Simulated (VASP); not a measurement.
Runs of VASP 6.6.1 on Hf2N. The typed cell holds 6 atoms: a = 5.370 Å, b = 5.341 Å, c = 3.280 Å, α = 90.47°, β = 90.22°, γ = 88.55°. 

```csv
k mesh,gap on the mesh (eV),pressure (GPa),largest force (eV/Å)
1 × 1 × 1,0.18,6.5,3.03
1 × 1 × 2,none,(a),(b)
4 × 4 × 6,none,-4.3,1.45
2 × 2 × 4,none,-4.5,1.40
```

Alike in all rows: task single point; level r2SCAN; potentials or basis VASP PAW PBE potentials, release 64 (Hf_pv, N); no spin polarisation; cell as given; cutoff (eV) 520; smearing gaussian 0.1 eV.

Problem. Estimate the missing entries.

Solution. (a) -1.4; (b) 1.88.

Caveats: some runs use coarse meshes; the PAW data sets were made with another functional, which shifts forces and pressure a little; spin-orbit coupling is left out, which moves the levels of the heavy elements.

A k mesh can miss the band edges, and the runs leave out spin-orbit coupling on Hf.

A gap of «none» marks levels without a gap at the run's occupations.

Run times: 4 timed runs behind this (r2SCAN single point; inputs of 6 atoms) needed 29 s to 5.1 min of wall time each, on one MPI rank of AMD EPYC 9R45 (Zen 5). Launch command of the longest: `mpirun -np 1 vasp_std > vasp.out`. The hosts were shared with other jobs, which can slow a run.
